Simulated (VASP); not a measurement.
# InAs (F-43m) in VASP: a series of runs, part 2 of 2

VASP 6.6.1.

## Step 3: Single point, PBE, collinear spin, zero start

Contents of INCAR:

```
SYSTEM = InAs
PREC = Accurate
ENCUT = 500
EDIFF = 1E-6
ISMEAR = -1
SIGMA = 0.02
LREAL = .FALSE.
LASPH = .TRUE.
NELM = 200
ALGO = Normal
ISIF = 2
LWAVE = .FALSE.
LCHARG = .FALSE.
ISPIN = 2
MAGMOM = 0 0
LORBIT = 11
GGA = PE
NBANDS = 20
GGA_COMPAT = .FALSE.
```

Contents of KPOINTS:

```
Automatic mesh
0
G
  6 6 6
  0 0 0
```

Contents of POSCAR:

```
InAs
1.0
    0.0000000000      3.0545915928      3.0545915928
    3.0545915928      0.0000000000      3.0545915928
    3.0545915928      3.0545915928      0.0000000000
In As
1 1
Direct
    0.0000000000      0.0000000000      0.0000000000
    0.2500000000      0.2500000000      0.2500000000
```

Potentials or basis: VASP PAW PBE potentials, release 64 (In_d, As).

On the command line:

```sh
> cat potpaw_PBE.64/In_d/POTCAR potpaw_PBE.64/As/POTCAR > POTCAR
> mpirun -np 1 vasp_std > vasp.out
```

OUTCAR:

```text
SYSTEM = InAs
   PREC = Accurate
   ENCUT = 500
   EDIFF = 1E-6
   ISMEAR = -1
   LREAL = .FALSE.
   LASPH = .TRUE.
   NELM = 200
   ISIF = 2
   ISPIN = 2
   LORBIT = 11
   GGA = PE

 ion  position               nearest neighbor table
   1  0.000  0.000  0.000-   2 2.65   2 2.65   2 2.65   2 2.65
   2  0.250  0.250  0.250-   1 2.65   1 2.65   1 2.65   1 2.65

  LATTYP: Found a face centered cubic cell.
 ALAT       =     6.1091831856

  Lattice vectors:

 A1 = (   0.0000000000,   3.0545915928,   3.0545915928)
 A2 = (   3.0545915928,   0.0000000000,   3.0545915928)
 A3 = (   3.0545915928,   3.0545915928,   0.0000000000)

Analysis of symmetry for initial positions (statically):
=====================================================================
 Subroutine PRICEL returns:
 Original cell was already a primitive cell.

 Routine SETGRP: Setting up the symmetry group for a
 face centered cubic supercell.

 Subroutine GETGRP returns: Found 24 space group operations
 (whereof 24 operations were pure point group operations)
 out of a pool of 48 trial point group operations.

The static configuration has the point symmetry T_d .

Analysis of symmetry for dynamics (positions and initial velocities):
=====================================================================
 Subroutine PRICEL returns:
 Original cell was already a primitive cell.

 Routine SETGRP: Setting up the symmetry group for a
 face centered cubic supercell.

 Subroutine GETGRP returns: Found 24 space group operations
 (whereof 24 operations were pure point group operations)
 out of a pool of 48 trial point group operations.

The dynamic configuration has the point symmetry T_d .

Analysis of structural, dynamic, and magnetic symmetry:
=====================================================================
 Subroutine PRICEL returns:
 Original cell was already a primitive cell.

 Routine SETGRP: Setting up the symmetry group for a
 face centered cubic supercell.

 Subroutine GETGRP returns: Found 24 space group operations
 (whereof 24 operations were pure point group operations)
 out of a pool of 48 trial point group operations.

The overall configuration has the point symmetry T_d .

 Subroutine INISYM returns: Found 24 space group operations
 (whereof 24 operations are pure point group operations),
 and found     1 'primitive' translations

----------------------------------------------------------------------------------------

                                     Primitive cell

  volume of cell :      57.0019

  direct lattice vectors                    reciprocal lattice vectors
     0.000000000  3.054591593  3.054591593    -0.163688004  0.163688004  0.163688004
     3.054591593  0.000000000  3.054591593     0.163688004 -0.163688004  0.163688004
     3.054591593  3.054591593  0.000000000     0.163688004  0.163688004 -0.163688004

  length of vectors
     4.319844858  4.319844858  4.319844858     0.283515939  0.283515939  0.283515939

  position of ions in fractional coordinates (direct lattice)
     0.000000000  0.000000000  0.000000000
     0.250000000  0.250000000  0.250000000

  ion indices of the primitive-cell ions
[... 56 lines left out ...]
 SYSTEM =  InAs
   PREC   = accura    normal or accurate (medium, high low for compatibility)
   ISTART =      0    job   : 0-new  1-cont  2-samecut
   ICHARG =      2    charge: 1-file 2-atom 10-const
   ISPIN  =      2    spin polarized calculation?
   LNONCOLLINEAR =      F non collinear calculations
   LSORBIT =      F    spin-orbit coupling
   LASPH  =      T    aspherical Exc in radial PAW
   ENCUT  =  500.0 eV  36.75 Ry    6.06 a.u.   7.88  7.88  7.88*2*pi/ulx,y,z
   NELM   =    200;   NELMIN=  2; NELMDL= -5     # of ELM steps
   EDIFF  = 0.1E-05   stopping-criterion for ELM
   LREAL  =      F    real-space projection
   EDIFFG = 0.1E-04   stopping-criterion for IOM
   NSW    =      0    number of steps for IOM
   IBRION =     -1    ionic relax: 0-MD 1-quasi-New 2-CG
   NFREE  =      0    steps in history (QN), initial steepest desc. (CG)
   ISIF   =      2    stress and relaxation
   ISYM   =      2    0-nonsym 1-usesym 2-fastsym
   POTIM  = 0.5000    time-step for ionic-motion
   TEBEG  =    0.0;   TEEND  =   0.0 temperature during run
   PSTRESS=    0.0 pullay stress
   NELECT =      18.0000    total number of electrons
   NUPDOWN=      -1.0000    fix difference up-down
   EMIN   =  10.00;   EMAX   =-10.00  energy-range for DOS
   EFERMI =   0.00;   METHOD = LEGACY
   ISMEAR =    -1;   SIGMA  =   0.02  broadening in eV -4-tet -1-fermi 0-gaus
   EFERMI_NEDOS =   21; number of points for ismear=-14 and -15
   IALGO  =     38    algorithm
   IMIX   =      4    mixing-type and parameters
     AMIX     =   0.40;   BMIX     =  1.00
     AMIX_MAG =   1.60;   BMIX_MAG =  1.00
  volume/ion in A,a.u.               =      28.50       192.33
  Fermi-wavevector in a.u.,A,eV,Ry     =   1.114814  2.106693 16.909468  1.242811
  Thomas-Fermi vector in A             =   2.251413
   LORBIT       =     11    0 simple, 1 ext, 2 COOP (PROOUT), +10 PAW based schemes
   GGA     = PE    functional components
   LHFCALC =     F    Hartree Fock is set to
   AEXX    =    0.0000 exact exchange contribution
   IVDW    =     0    specifies the selected vdW correction
   LEPSILON=     F    determine dielectric tensor
   LRPA    =     F    only Hartree local field effects (RPA)
 spin polarized calculation
  energy-cutoff  :      500.00
  volume of cell :       57.00
 maximum number of plane-waves:      1464
   NGX = 15   NGY = 15   NGZ = 15

 number of electron      17.9999996 magnetization       0.0000050

 number of electron      17.9999996 magnetization      -0.0000003

 Free energy of the ion-electron system (eV)
  ---------------------------------------------------
  ext. energy  EPLUGINS =         0.00000000
  ---------------------------------------------------
  free energy    TOTEN  =        -7.68732093 eV

  energy without entropy =       -7.68696731  energy(sigma->0) =       -7.68714412

 E-fermi :   4.2227     XC(G=0):  -8.9561

 val. band max:        4.2088007994   @ k =   0.0000   0.0000   0.0000
 cond. band min:       5.0965501079   @ k =   0.5000   0.0000   0.0000
 fundamental gap:      0.8877493085
 Fermi energy:         4.2226631649

 spin component 1

 k-point     1 :       0.0000    0.0000    0.0000
  band No.  band energies     occupation
      1     -10.1303      1.00000
      2     -10.1303      1.00000
      3     -10.1303      1.00000
      4     -10.0171      1.00000
      5     -10.0171      1.00000
      6      -7.4582      1.00000
[... 344 lines left out ...]
      6      -5.5386      1.00000
[... 12 lines left out ...]
     19      19.7260      0.00000
     20      20.4045      0.00000
 Fermi energy:         4.2226631649

 spin component 2

 k-point     1 :       0.0000    0.0000    0.0000
  band No.  band energies     occupation
      1     -10.1303      1.00000
      2     -10.1303      1.00000
      3     -10.1303      1.00000
      4     -10.0171      1.00000
      5     -10.0171      1.00000
      6      -7.4582      1.00000
[... 357 lines left out ...]
     19      19.7260      0.00000
     20      20.3996      0.00000

------------------------ aborting loop because EDIFF is reached ----------------------------------------

  FORCE on cell =-STRESS in cart. coord.  units (eV):
  Direction    XX          YY          ZZ          XY          YZ          ZX
  --------------------------------------------------------------------------------------
  -------------------------------------------------------------------------------------
  Total        0.7608564      0.7608564      0.7608564      0.0000000      0.0000000     -0.0000000
  in kB       21.3857173     21.3857173     21.3857173      0.0000000      0.0000000     -0.0000000
  external PRESSURE =      21.3857173 kB  Pullay stress =       0.0000000 kB

 VOLUME and BASIS-vectors are now :
 -----------------------------------------------------------------------------
  energy-cutoff  :      500.00
  volume of cell :       57.00
      direct lattice vectors                 reciprocal lattice vectors
     0.000000000  3.054591593  3.054591593    -0.163688004  0.163688004  0.163688004
     3.054591593  0.000000000  3.054591593     0.163688004 -0.163688004  0.163688004
     3.054591593  3.054591593  0.000000000     0.163688004  0.163688004 -0.163688004

 POSITION                                       TOTAL-FORCE (eV/Angst)
 -----------------------------------------------------------------------------------
      0.00000      0.00000      0.00000        -0.000000     -0.000000      0.000000
      1.52730      1.52730      1.52730         0.000000      0.000000     -0.000000
 -----------------------------------------------------------------------------------
    total drift:                               -0.000000     -0.000000      0.000000

  FREE ENERGIE OF THE ION-ELECTRON SYSTEM (eV)
  ---------------------------------------------------
  free  energy   TOTEN  =        -7.6873209339 eV

  energy  without entropy=       -7.6869673070  energy(sigma->0) =       -7.68714412

 total charge

# of ion       s       p       d       tot
------------------------------------------
    1        0.848   0.705   9.885  11.438
    2        1.221   1.555   0.020   2.796
--------------------------------------------------
tot          2.069   2.260   9.906  14.234

 magnetization (x)

# of ion       s       p       d       tot
------------------------------------------
    1        0.000   0.000   0.000   0.000
    2       -0.000   0.000  -0.000  -0.000
--------------------------------------------------
tot          0.000   0.000   0.000   0.000
```

OSZICAR:

```text
N       E                     dE             d eps       ncg     rms          rms(c)
DAV:   1     0.127598873812E+03    0.12760E+03   -0.77695E+03  1304   0.936E+02
DAV:   2     0.326489566883E+01   -0.12433E+03   -0.11566E+03  1356   0.267E+02
DAV:   3    -0.762180772049E+01   -0.10887E+02   -0.10758E+02  1504   0.750E+01
DAV:   4    -0.794387884503E+01   -0.32207E+00   -0.32169E+00  1552   0.126E+01
DAV:   5    -0.795724919539E+01   -0.13370E-01   -0.13369E-01  1784   0.244E+00    0.434E+00
DAV:   6    -0.770865124841E+01    0.24860E+00   -0.28756E-01  1996   0.801E+00    0.237E+00
DAV:   7    -0.768512494613E+01    0.23526E-01   -0.90010E-02  1792   0.227E+00    0.731E-01
DAV:   8    -0.768650510790E+01   -0.13802E-02   -0.13212E-02  1544   0.102E+00    0.179E-01
DAV:   9    -0.768706958454E+01   -0.56448E-03   -0.84503E-04  1464   0.198E-01    0.107E-01
DAV:  10    -0.768725988405E+01   -0.19030E-03   -0.17307E-04  1456   0.154E-01    0.671E-02
DAV:  11    -0.768729928638E+01   -0.39402E-04   -0.19619E-05  1420   0.257E-02    0.282E-02
DAV:  12    -0.768732065010E+01   -0.21364E-04   -0.33373E-05  1372   0.498E-02    0.131E-02
DAV:  13    -0.768732093392E+01   -0.28382E-06   -0.83702E-07  1276   0.981E-03
   1 F= -.76873209E+01 E0= -.76871441E+01  d E =-.353627E-03  mag=     0.0000
```

It used 31 s of CPU time on 1 thread of Intel Xeon 8481C, with other jobs on the host.

What came out:

| Item | Value |
| --- | --- |
| Free energy | -7.6873 eV |
| Pressure | 2.1 GPa |
| Band gap on the k mesh | zero (filled and empty bands touch) |
| Net moment | 0.00 μB per cell |
| Valence electrons inside the program's atomic spheres | In 11.44; As 2.80 |

Caveat: semilocal functionals underestimate gaps, and a narrow one can read as zero; spin-orbit coupling is left out, which moves the levels of the heavy elements.

The gap in the log of VASP goes by the Fermi energy; the results here count the filled bands.